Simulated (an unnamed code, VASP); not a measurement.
## One calculation of Li2Se, two programs

File INCAR:

```
  ALGO = Normal
  EDIFF = 1E-6
  ENCUT = 750
  GGA = PS
  GGA_COMPAT = F
  ISIF = 2
  ISMEAR = -1
  LASPH = T
  LCHARG = F
  LREAL = F
  LWAVE = F
  NBANDS = 13
  NELM = 120
  PREC = Accurate
  SIGMA = 0.05
```

Contents of KPOINTS:

```
k-points
0
Gamma
  8 8 8
```

The input POSCAR:

```
Li2Se
1.0
    0.0000000000      2.9619207013      2.9619207013
    2.9619207013      0.0000000000      2.9619207013
    2.9619207013      2.9619207013      0.0000000000
Se Li
1 2
Direct
    0.0000000000      0.0000000000      0.0000000000
    0.7500000000      0.7500000000      0.7500000000
    0.2500000000      0.2500000000      0.2500000000
```

Contents of input.yaml:

```yaml
crystal:
  lattice:
    - [0.0, 2.9619207013, 2.9619207013]
    - [2.9619207013, 0.0, 2.9619207013]
    - [2.9619207013, 2.9619207013, 0.0]
  atoms:
    - { symbol: Se, position: [0.0, 0.0, 0.0] }
    - { symbol: Li, position: [0.75, 0.75, 0.75] }
    - { symbol: Li, position: [0.25, 0.25, 0.25] }
hamiltonian:
  xc: pbesol
  pseudopotentials: { kind: paw }
kpoints:
  mp_grid: { grid: [8, 8, 8] }
scf:
  occupations: { method: fermi_dirac, width: 0.05 }
output:
  forces: true
  stress: true
  eigenvalues: true
```

Alike in both runs: task single point; functional PBEsol; k mesh 8 × 8 × 8; occupations fermi-dirac, width 0.05 eV; no spin polarisation.

```csv
,VASP,unnamed code
version,VASP 6.6.1,unnamed code
potentials or method,"VASP PAW PBE potentials, release 64 (Se, Li_sv)",unnamed-code PAW
plane-wave cutoff (eV),750,420
valence electrons in the cell,12,22
```

```csv
,VASP,unnamed code,unnamed code less VASP
gap on the k mesh at the Fermi level (eV),2.80,2.81,+0.008
least direct gap on the mesh (eV),3.41,3.41,-0.002
pressure (GPa),0.4,0.4,0.00
```

VASP's potentials were made for PBE, not for PBEsol. VASP's potentials hold 12 valence electrons a cell and the unnamed code's 22, so a difference there can come from the potentials and not from the codes.

Run times:

- unnamed code: 1 s of wall time on 1 thread of an Intel Xeon at 2.3 GHz, started by `dft run input.yaml --threads 1 --pin off --max-ram 3584MiB --backend cpu --events-out ev --progress --plain --runs-dir out`.

Each run was timed once on a host shared with other jobs, which can slow it. A run may also have computed things that aren't shown. The unnamed code was a development build. These times show the scale of the cost.
